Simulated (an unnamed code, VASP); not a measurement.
## SiF2 in VASP and in the unnamed code

INCAR

```
PREC = Accurate ; ENCUT = 520
EDIFF = 1E-6 ; ISMEAR = 0
SIGMA = 0.005 ; LREAL = False
LASPH = True ; NELM = 60
ALGO = Normal ; ISIF = 2
LWAVE = False ; LCHARG = False
GGA = PE ; IBRION = 2
NSW = 100 ; EDIFFG = -0.01
ISYM = 0
```

File KPOINTS:

```
Automatic mesh
0
Gamma
  1 1 1
```

The input POSCAR:

```
SiF2
1.0
   15.0000000000      0.0000000000      0.0000000000
    0.0000000000     15.5000000000      0.0000000000
    0.0000000000      0.0000000000     16.0000000000
Si F
1 2
Direct
    0.5011452656      0.4994289404      0.4590852744
    0.5821286678      0.5013349585      0.5188195017
    0.4167260666      0.4992361011      0.5220952239
```

Input for the unnamed code:

```yaml
crystal:
  lattice:
    - [15.0, 0.0, 0.0]
    - [0.0, 15.5, 0.0]
    - [0.0, 0.0, 16.0]
  atoms:
    - { symbol: Si, position: [0.5011452656, 0.4994289404, 0.4590852744] }
    - { symbol: F, position: [0.5821286678, 0.5013349585, 0.5188195017] }
    - { symbol: F, position: [0.4167260666, 0.4992361011, 0.5220952239] }
  symmetry: { detect: false }
basis:
  ecutwfc: 420
kpoints:
  mp_grid: { grid: [1, 1, 1] }
hamiltonian:
  xc: pbe
scf:
  occupations: { method: gaussian, width: 0.005 }
output:
  forces: true
  eigenvalues: true
relax:
  adjacent_minimum: "off"
  f_tol: 0.01
  max_steps: 80
```

Alike in both runs: task relaxation of the atoms; functional PBE; k mesh 1 × 1 × 1; occupations gaussian, width 0.005 eV; no spin polarisation.

|  | VASP | unnamed code |
| --- | --- | --- |
| version | VASP 6.6.1 | unnamed code |
| potentials or method | VASP PAW PBE potentials, release 64 (Si, F) | scalar-relativistic, plane waves, PAW |
| plane-wave cutoff (eV) | 520 | 420 |
| valence electrons in the cell | 18 | 18 |

The unnamed code gave:

```
gap on the k mesh at the Fermi level, each at its own relaxed structure (eV) : 4.12
```

What did VASP give for the same quantities?

gap on the k mesh at the Fermi level, each at its own relaxed structure (eV): 4.13.
